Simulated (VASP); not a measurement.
## Mg2WAu: single point with PBE+D4

Mg2WAu:

```
CELL_PARAMETERS angstrom
2.93209 0.00000 0.00000
-1.46604 2.53926 0.00000
0.00000 0.00000 9.47498
ATOMIC_POSITIONS crystal
Mg 0.33333 0.66667 0.24597
Mg 0.33333 0.66667 0.75403
W 0.00000 0.00000 0.50000
Au 0.00000 0.00000 0.00000
```

```json
{
 "Program": "VASP 6.6.1",
 "Task": "single point",
 "Functional": "PBE",
 "Dispersion": "D4",
 "Potentials or basis": "VASP PAW PBE potentials, release 64 (Mg, W_sv, Au)",
 "Cutoff": "600 eV",
 "k mesh": "18 × 18 × 6",
 "Occupations": "gaussian, width 0.1 eV",
 "Spin": "no spin polarisation",
 "Dipole correction": "no",
 "Further INCAR settings": "ALGO = Normal; EDIFF = 1e-06; NBANDS = 22"
}
```

```
Pressure                   : -3.1 GPa
Largest force              : 0.017 eV/Å
Band gap on the k mesh     : zero (an odd number of electrons rules out a gap without spin polarisation)
Dispersion energy per atom : -0.328 eV
```

Forces in eV/Å, atoms in the order of the input:
```
Mg   0.000  0.000 -0.017
Mg   0.000  0.000  0.017
W    0.000  0.000  0.000
Au   0.000  0.000  0.000
```

Stress tensor (GPa, compression positive):
```
-2.94  0.00  0.00
 0.00 -2.94  0.00
 0.00  0.00 -3.45
```

Levels at points of the mesh, in eV from the Fermi level:
```tsv
k point	band 10	band 11	band 12	band 13	band 14	band 15	band 16	band 17	band 18	band 19
(0.00, 0.00, 0.00)	-4.72	-3.52	-3.52	-2.83	-1.01	0.17	0.17	2.53	2.53	2.84
(0.50, 0.00, 0.00)	-3.03	-2.40	-1.69	-1.26	-0.64	0.41	1.15	1.45	3.44	4.33
(0.00, 0.00, 0.50)	-4.66	-3.52	-3.52	-3.16	-1.55	0.17	0.17	2.53	2.53	4.27
(0.50, 0.00, 0.50)	-3.16	-2.40	-1.71	-1.13	-0.21	0.05	1.45	1.75	2.49	4.28
```

Run time: 2.5 min on 1 thread of Intel Xeon 8481C, on a shared host, peak memory 0.45 GiB.

Caveat: the cell stands under tension; spin-orbit coupling is left out, which moves the levels of the heavy elements.
